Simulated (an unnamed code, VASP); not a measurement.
## Two plane-wave programs on Si

File INCAR:

```
SYSTEM = Si
PREC = Accurate
ENCUT = 520
EDIFF = 1E-6
ISMEAR = 0
SIGMA = 0.03
LREAL = .FALSE.
LASPH = .TRUE.
NELM = 80
ALGO = Normal
ISIF = 2
LWAVE = .FALSE.
LCHARG = .TRUE.
LELF = .TRUE.
LVHAR = .TRUE.
NBANDS = 16
```

File KPOINTS:

```
regular mesh
0
G
  12 12 6
  0 0 0
```

File POSCAR:

```
Si
1.0
    3.9671651941      0.0000000000      0.0000000000
   -1.9835825971      3.4356658391      0.0000000000
    0.0000000000      0.0000000000      5.7750023730
Si
4
Direct
    0.3333333333      0.6666666667      0.0773474439
    0.6666666667      0.3333333333      0.5773474439
    0.3333333333      0.6666666667      0.4226525561
    0.6666666667      0.3333333333      0.9226525561
```

Input for the unnamed code:

```yaml
crystal:
  lattice:
    - [3.9671651941, 0.0, 0.0]
    - [-1.9835825971, 3.4356658391, 0.0]
    - [0.0, 0.0, 5.775002373]
  atoms:
    - { symbol: Si, position: [0.3333333333, 0.6666666667, 0.0773474439] }
    - { symbol: Si, position: [0.6666666667, 0.3333333333, 0.5773474439] }
    - { symbol: Si, position: [0.3333333333, 0.6666666667, 0.4226525561] }
    - { symbol: Si, position: [0.6666666667, 0.3333333333, 0.9226525561] }
basis:
  ecutwfc: 420
kpoints:
  mp_grid: { grid: [12, 12, 6] }
hamiltonian:
  xc: lda
  pseudopotentials: { kind: paw, paw: { folder: soft_1 } }
scf:
  occupations: { method: gaussian, width: 0.03 }
output:
  forces: true
  stress: true
  eigenvalues: true
```

Alike in both runs: task single point; functional LDA; k mesh 12 × 12 × 6; occupations gaussian, width 0.03 eV; no spin polarisation.

```csv
,VASP,unnamed code
version,VASP 6.6.1,unnamed code
potentials or method,"VASP PAW LDA potentials, release 64 (Si)","scalar-relativistic, plane waves, PAW"
plane-wave cutoff (eV),520,420
valence electrons in the cell,16,16
```

|  | VASP | unnamed code | unnamed code less VASP |
| --- | --- | --- | --- |
| gap on the k mesh at the Fermi level (eV) | none | none | - |
| pressure (GPa) | 8.9 | 8.9 | 0.00 |
| traceless stress, the component that is largest in VASP (GPa) | 40.40 | 40.45 | +0.057 |
| rms of the force components (eV/Å) | 3.771 | 3.787 | +0.0163 |

The unnamed code warns that its potentials were made for another functional, while VASP's fit it. LDA's correlation is that of Perdew and Zunger in VASP and of Perdew and Wang (1992) in the unnamed code. Atom by atom the forces differ by 0.016 eV/Å (rms over components). A gap of «none» marks a metal or a gap that the smearing closes.

Cost of the runs:

|  | unnamed code | VASP |
| --- | --- | --- |
| wall time | 3.9 s | not given |
| run on | 2 threads | 1 core |
| processor | Arm Neoverse N1 | AMD EPYC 9R45 (Zen 5) |
| launch command | `dft run input.yaml --threads 2 --pin off --max-ram 4096MiB --backend cpu --events-out ev --progress --plain --runs-dir out` | `mpirun -np 1 vasp_std > vasp.out` |

Each time is that of a single run on a host shared with other jobs, which can slow it. A run may also have computed things that aren't shown. The unnamed code was a development build. These times show the scale of the cost.
